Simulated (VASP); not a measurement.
# Cd3SO2 (P-4m2) in VASP: single point with PBE

Aim: the single point of Cd3SO2 with PBE.

All numbers are computed with VASP 6.6.1; they aren't measurements. Logs are shortened: lines on timing, memory, paths and dates and some standing lists are left out, and cuts for length are marked.

### 1 The cell of the first run

Symmetry: P-4m2, No. 115, tetragonal system. Conventional cell: a = 3.493 Å, b = 3.493 Å, c = 8.662 Å, α = 90.00°, β = 90.00°, γ = 90.00°. Within 3.3 Å of Cd (site symmetry -4m2) lie 4 S at 2.47 Å. Cd (site symmetry 2mm) has 5 O at 2.28 to 2.47 Å within 3.0 Å. Within 3.3 Å of S (site symmetry -4m2) lie 4 Cd at 2.47 Å. Within 3.0 Å of O (site symmetry 2mm) lie 5 Cd at 2.28 to 2.47 Å.

The cell was generated, and may not be a known phase.

### 2 Single point, PBE

INCAR reads:

```
ALGO = Normal ; EDIFF = 1E-6
ENCUT = 600 ; GGA = PE
GGA_COMPAT = False ; ISIF = 2
ISMEAR = 0 ; LASPH = True
LCHARG = False ; LREAL = False
LWAVE = False ; NBANDS = 36
NELM = 120 ; PREC = Accurate
SIGMA = 0.15
```

KPOINTS reads:

```
k-points
0
Gamma
  3 3 2
```

POSCAR reads:

```
Cd3SO2
1.0
    3.4933846224      0.0000000000      0.0000000000
    0.0000000000      3.4933846224      0.0000000000
    0.0000000000      0.0000000000      8.6623847552
Cd S O
3 1 2
Direct
    0.5000000000      0.5000000000      0.0000000000
    0.0000000000      0.5000000000      0.3708512448
    0.5000000000      0.0000000000      0.6291487552
    0.0000000000      0.0000000000      0.0000000000
    0.0000000000      0.5000000000      0.6344373915
    0.5000000000      0.0000000000      0.3655626085
```

Potentials or basis: VASP PAW PBE potentials, release 64 (Cd, S, O).

Command:

```bash
$ cat potpaw_PBE.64/Cd/POTCAR potpaw_PBE.64/S/POTCAR potpaw_PBE.64/O/POTCAR > POTCAR
$ mpirun -np 1 vasp_std > vasp.out
```

OUTCAR:

```text
EDIFF = 1E-6
   ENCUT = 600
   GGA = PE
   ISIF = 2
   ISMEAR = 0
   LASPH = True
   LREAL = False
   NELM = 120
   PREC = Accurate

 ion  position               nearest neighbor table
   1  0.500  0.500  0.000-   4 2.47   4 2.47   4 2.47   4 2.47   3 3.66   2 3.66   2 3.66   3 3.66

   2  0.000  0.500  0.371-   5 2.28   6 2.47   6 2.47   6 2.47   6 2.47   3 3.33   3 3.33   3 3.33
                             3 3.33   1 3.66   1 3.66
   3  0.500  0.000  0.629-   6 2.28   5 2.47   5 2.47   5 2.47   5 2.47   2 3.33   2 3.33   2 3.33
                             2 3.33   1 3.66   1 3.66
   4  0.000  0.000  0.000-   1 2.47   1 2.47   1 2.47   1 2.47
   5  0.000  0.500  0.634-   2 2.28   3 2.47   3 2.47   3 2.47   3 2.47
   6  0.500  0.000  0.366-   3 2.28   2 2.47   2 2.47   2 2.47   2 2.47

  LATTYP: Found a simple tetragonal cell.
 ALAT       =     3.4933846224
 C/A-ratio  =     2.4796538863

  Lattice vectors:

 A1 = (   3.4933846224,   0.0000000000,   0.0000000000)
 A2 = (   0.0000000000,   3.4933846224,   0.0000000000)
 A3 = (   0.0000000000,   0.0000000000,   8.6623847552)

Analysis of symmetry for initial positions (statically):
=====================================================================
 Subroutine PRICEL returns:
 Original cell was already a primitive cell.

 Routine SETGRP: Setting up the symmetry group for a
 simple tetragonal supercell.

 Subroutine GETGRP returns: Found  8 space group operations
 (whereof  8 operations were pure point group operations)
 out of a pool of 16 trial point group operations.

The static configuration has the point symmetry D_2d.

Analysis of symmetry for dynamics (positions and initial velocities):
=====================================================================
 Subroutine PRICEL returns:
 Original cell was already a primitive cell.

 Routine SETGRP: Setting up the symmetry group for a
 simple tetragonal supercell.

 Subroutine GETGRP returns: Found  8 space group operations
 (whereof  8 operations were pure point group operations)
 out of a pool of 16 trial point group operations.

The dynamic configuration has the point symmetry D_2d.

 Subroutine INISYM returns: Found  8 space group operations
 (whereof  8 operations are pure point group operations),
 and found     1 'primitive' translations

----------------------------------------------------------------------------------------

                                     Primitive cell

  volume of cell :     105.7135

  direct lattice vectors                    reciprocal lattice vectors
     3.493384622  0.000000000  0.000000000     0.286255339  0.000000000  0.000000000
     0.000000000  3.493384622  0.000000000     0.000000000  0.286255339  0.000000000
     0.000000000  0.000000000  8.662384755     0.000000000  0.000000000  0.115441651

  length of vectors
     3.493384622  3.493384622  8.662384755     0.286255339  0.286255339  0.115441651

  position of ions in fractional coordinates (direct lattice)
     0.500000000  0.500000000  0.000000000
     0.000000000  0.500000000  0.370851245
     0.500000000  0.000000000  0.629148755
     0.000000000  0.000000000  0.000000000
     0.000000000  0.500000000  0.634437392
     0.500000000  0.000000000  0.365562608

  ion indices of the primitive-cell ions
   primitive index   ion index
                 1           1
                 2           2
                 3           3
                 4           4
                 5           5
                 6           6

----------------------------------------------------------------------------------------

 KPOINTS: k-points

Automatic generation of k-mesh.
 Grid dimensions read from file:
 generate k-points for:    3    3    2

 Generating k-lattice:

  Cartesian coordinates                     Fractional coordinates (reciprocal lattice)
     0.095418446  0.000000000  0.000000000     0.333333333  0.000000000  0.000000000
     0.000000000  0.095418446  0.000000000     0.000000000  0.333333333  0.000000000
     0.000000000  0.000000000  0.057720826     0.000000000  0.000000000  0.500000000

  Length of vectors
     0.095418446  0.095418446  0.057720826

  Shift w.r.t. Gamma in fractional coordinates (k-lattice)
     0.000000000  0.000000000  0.000000000

 Subroutine IBZKPT returns following result:
 ===========================================

 Found      6 irreducible k-points:

 Following reciprocal coordinates:
            Coordinates               Weight
  0.000000  0.000000  0.000000      1.000000
  0.333333  0.000000  0.000000      4.000000
  0.333333  0.333333  0.000000      4.000000
  0.000000  0.000000  0.500000      1.000000
  0.333333  0.000000  0.500000      4.000000
  0.333333  0.333333  0.500000      4.000000
   k-points           NKPTS =      6   k-points in BZ     NKDIM =      6   number of bands    NBANDS=     36
   number of dos      NEDOS =    301   number of ions     NIONS =      6
   total plane-waves  NPLWV =  54880
   dimension x,y,z NGX =    28 NGY =   28 NGZ =   70
   dimension x,y,z NGXF=    56 NGYF=   56 NGZF=  140
   ions per type =               3   1   2
   NGX,Y,Z   is equivalent  to a cutoff of  13.32, 13.32, 13.43 a.u.
   NGXF,Y,Z  is equivalent  to a cutoff of  26.65, 26.65, 26.87 a.u.
 SYSTEM =  unknown system
   PREC   = accura    normal or accurate (medium, high low for compatibility)
   ISTART =      0    job   : 0-new  1-cont  2-samecut
   ICHARG =      2    charge: 1-file 2-atom 10-const
   ISPIN  =      1    spin polarized calculation?
   LNONCOLLINEAR =      F non collinear calculations
   LSORBIT =      F    spin-orbit coupling
   LASPH  =      T    aspherical Exc in radial PAW
   ENCUT  =  600.0 eV  44.10 Ry    6.64 a.u.   6.98  6.98 17.30*2*pi/ulx,y,z
   NELM   =    120;   NELMIN=  2; NELMDL= -5     # of ELM steps
   EDIFF  = 0.1E-05   stopping-criterion for ELM
   LREAL  =      F    real-space projection
   EDIFFG = 0.1E-04   stopping-criterion for IOM
   NSW    =      0    number of steps for IOM
   IBRION =     -1    ionic relax: 0-MD 1-quasi-New 2-CG
   NFREE  =      0    steps in history (QN), initial steepest desc. (CG)
   ISIF   =      2    stress and relaxation
   ISYM   =      2    0-nonsym 1-usesym 2-fastsym
   POTIM  = 0.5000    time-step for ionic-motion
   TEBEG  =    0.0;   TEEND  =   0.0 temperature during run
   PSTRESS=    0.0 pullay stress
   NELECT =      54.0000    total number of electrons
   NUPDOWN=      -1.0000    fix difference up-down
   EMIN   =  10.00;   EMAX   =-10.00  energy-range for DOS
   EFERMI =   0.00;   METHOD = LEGACY
   ISMEAR =     0;   SIGMA  =   0.15  broadening in eV -4-tet -1-fermi 0-gaus
   EFERMI_NEDOS =   21; number of points for ismear=-14 and -15
   IALGO  =     38    algorithm
   IMIX   =      4    mixing-type and parameters
     AMIX     =   0.40;   BMIX     =  1.00
     AMIX_MAG =   1.60;   BMIX_MAG =  1.00
  volume/ion in A,a.u.               =      17.62       118.90
  Fermi-wavevector in a.u.,A,eV,Ry     =   1.308668  2.473023 23.301483  1.712611
  Thomas-Fermi vector in A             =   2.439319
   LORBIT       =      0    0 simple, 1 ext, 2 COOP (PROOUT), +10 PAW based schemes
   GGA     = PE    functional components
   LHFCALC =     F    Hartree Fock is set to
   AEXX    =    0.0000 exact exchange contribution
   IVDW    =     0    specifies the selected vdW correction
   LEPSILON=     F    determine dielectric tensor
   LRPA    =     F    only Hartree local field effects (RPA)
 non-spin polarized calculation
 Gauss-broadening in eV      SIGMA  =   0.15
  energy-cutoff  :      600.00
  volume of cell :      105.71
 maximum number of plane-waves:      3540
 NGX is ok and might be reduce to    28

 number of electron      54.0000029 magnetization

 Free energy of the ion-electron system (eV)
  ---------------------------------------------------
  ext. energy  EPLUGINS =         0.00000000
  ---------------------------------------------------
  free energy    TOTEN  =       -19.25889726 eV

  energy without entropy =      -19.23836923  energy(sigma->0) =      -19.24863324

 E-fermi :   1.5998     XC(G=0): -10.3690

 val. band max:        1.4836023298   @ k =   0.3333   0.0000   0.5000
 cond. band min:       2.6055873926   @ k =   0.0000   0.0000   0.5000
 fundamental gap:      1.1219850628
 Fermi energy:         1.5998238909

 k-point     1 :       0.0000    0.0000    0.0000
  band No.  band energies     occupation
      1     -14.7093      2.00000
      2     -14.3971      2.00000
      3     -12.0275      2.00000
      4      -7.2299      2.00000
      5      -6.9314      2.00000
      6      -6.6865      2.00000
[... 28 lines left out ...]
     35      12.4987      0.00000
     36      12.6008      0.00000

 k-point     2 :       0.3333    0.0000    0.0000
  band No.  band energies     occupation
      1     -14.4487      2.00000
      2     -14.2866      2.00000
      3     -11.1857      2.00000
      4      -7.4124      2.00000
      5      -7.3356      2.00000
      6      -6.9364      2.00000
[... 28 lines left out ...]
     35       9.7810      0.00000
     36      11.0387      0.00000

 k-point     3 :       0.3333    0.3333    0.0000
  band No.  band energies     occupation
      1     -14.3661      2.00000
      2     -14.2867      2.00000
      3     -11.1517      2.00000
      4      -7.1501      2.00000
      5      -6.8724      2.00000
      6      -6.8232      2.00000
[... 28 lines left out ...]
     35      10.4065      0.00000
     36      10.7788      0.00000

 k-point     4 :       0.0000    0.0000    0.5000
  band No.  band energies     occupation
      1     -14.7057      2.00000
      2     -14.4006      2.00000
      3     -12.0296      2.00000
      4      -7.2306      2.00000
      5      -6.9314      2.00000
      6      -6.6866      2.00000
[... 28 lines left out ...]
     35      12.4979      0.00000
     36      12.4979      0.00000

 k-point     5 :       0.3333    0.0000    0.5000
  band No.  band energies     occupation
      1     -14.4471      2.00000
      2     -14.2879      2.00000
      3     -11.1880      2.00000
      4      -7.4124      2.00000
      5      -7.3368      2.00000
      6      -6.9294      2.00000
[... 28 lines left out ...]
     35       9.8593      0.00000
     36      11.2733      0.00000

 k-point     6 :       0.3333    0.3333    0.5000
  band No.  band energies     occupation
      1     -14.3655      2.00000
      2     -14.2872      2.00000
      3     -11.1525      2.00000
      4      -7.1504      2.00000
      5      -6.8676      2.00000
      6      -6.8191      2.00000
[... 28 lines left out ...]
     35      10.1793      0.00000
     36      10.8065      0.00000

------------------------ aborting loop because EDIFF is reached ----------------------------------------

  FORCE on cell =-STRESS in cart. coord.  units (eV):
  Direction    XX          YY          ZZ          XY          YZ          ZX
  --------------------------------------------------------------------------------------
  -------------------------------------------------------------------------------------
  Total        0.4549017      0.4549017      0.6722646      0.0000000      0.0000000      0.0000000
  in kB        6.8944219      6.8944219     10.1887417      0.0000000      0.0000000      0.0000000
  external PRESSURE =       7.9925285 kB  Pullay stress =       0.0000000 kB

 VOLUME and BASIS-vectors are now :
 -----------------------------------------------------------------------------
  energy-cutoff  :      600.00
  volume of cell :      105.71
      direct lattice vectors                 reciprocal lattice vectors
     3.493384622  0.000000000  0.000000000     0.286255339  0.000000000  0.000000000
     0.000000000  3.493384622  0.000000000     0.000000000  0.286255339  0.000000000
     0.000000000  0.000000000  8.662384755     0.000000000  0.000000000  0.115441651

 POSITION                                       TOTAL-FORCE (eV/Angst)
 -----------------------------------------------------------------------------------
      1.74669      1.74669      0.00000         0.000000      0.000000      0.000000
      0.00000      1.74669      3.21246         0.000000     -0.000000     -0.077584
      1.74669      0.00000      5.44993        -0.000000     -0.000000      0.077584
      0.00000      0.00000      0.00000         0.000000     -0.000000      0.000000
      0.00000      1.74669      5.49574         0.000000     -0.000000      0.078377
      1.74669      0.00000      3.16664         0.000000     -0.000000     -0.078377
 -----------------------------------------------------------------------------------
    total drift:                                0.000000      0.000000      0.000000

  FREE ENERGIE OF THE ION-ELECTRON SYSTEM (eV)
  ---------------------------------------------------
  free  energy   TOTEN  =       -19.2588972562 eV

  energy  without entropy=      -19.2383692290  energy(sigma->0) =      -19.24863324
```

Wall time 36 s (1 thread of Intel Xeon (Emerald Rapids), shared host); peak memory 0.23 GiB.

What came out:

| Quantity | Value |
| --- | --- |
| Free energy | -19.2589 eV |
| Pressure | 0.8 GPa |
| Largest force | 0.078 eV/Å |
| Band gap on the k mesh | zero (bands 27 and 28 overlap by 0.32 eV) |

Forces in eV/Å, atoms in the order of the input:
```
Cd   0.000  0.000  0.000
Cd   0.000  0.000 -0.078
Cd   0.000  0.000  0.078
S    0.000  0.000  0.000
O    0.000  0.000  0.078
O    0.000  0.000 -0.078
```

Caveat: the k points lie up to 0.60 Å⁻¹ apart; semilocal functionals underestimate gaps, and a narrow one can read as zero.

The gap in the log of VASP goes by the Fermi energy; the results here count the filled bands.